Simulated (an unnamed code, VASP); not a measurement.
# Two plane-wave programs on MoH6

```xyz
7
Lattice="2.7762 0.0000 0.0000 -1.3881 2.4042 0.0000 0.0000 0.0000 11.1297" Properties=species:S:1:pos:R:3 pbc="T T T"
H     1.3881    0.8014   10.0055
H     0.0000    1.6028    1.1242
H     0.0000    1.6028    3.7916
H     0.0000    1.6028    4.5383
H     1.3881    0.8014    7.3382
H     1.3881    0.8014    6.5914
Mo    0.0000    0.0000    0.0000
```

Alike in both runs: task relaxation of cell and atoms; functional PBE; k mesh 12 × 12 × 4; occupations gaussian, width 0.1 eV; collinear spin.

|  | VASP | unnamed code |
| --- | --- | --- |
| version | VASP 6.6.1 | unnamed code |
| potentials or method | VASP PAW PBE potentials, release 64 (H, Mo_sv) | scalar-relativistic, plane waves, PAW |
| plane-wave cutoff (eV) | 500 | 420 |
| valence electrons in the cell | 20 | 20 |

The unnamed code gave:

- gap on the k mesh at the Fermi level, each at its own relaxed structure (eV): none
- net moment per atom (μB): 0.09
- size of the moment on the site where the two differ most (μB): 0.31
- relaxed volume (Å³/atom): 11.56
- relaxed length of the cell vector where the two differ most in proportion (Å): 12.105

Question: Estimate VASP's values.

Answer: gap on the k mesh at the Fermi level, each at its own relaxed structure (eV): none; net moment per atom (μB): 0.09; size of the moment on the site where the two differ most (μB): 0.55; relaxed volume (Å³/atom): 10.60; relaxed length of the cell vector where the two differ most in proportion (Å): 11.124.

Site moments also hang on the region over which each program counts them. A gap of «none» marks a metal or a gap that the smearing closes. One of these differences is far larger than is usual between the two programs; its cause wasn't traced.

Cost of the runs:

|  | VASP | unnamed code |
| --- | --- | --- |
| wall time | not given | 154 s |
| run on | 1 core | 1 thread |
| processor | Intel Xeon 8259CL | Intel Xeon at 2.7 GHz |
| launch command | `mpirun -np 1 vasp_std > vasp.out` | `dft run input.yaml --threads 1 --pin off --max-ram 2560MiB --backend cpu --events-out ev --progress --plain --runs-dir out` |

Each run was timed once on a shared host, so it is rough. The unnamed code's time covers its whole relaxation, of 14 steps. The unnamed code was a development build.
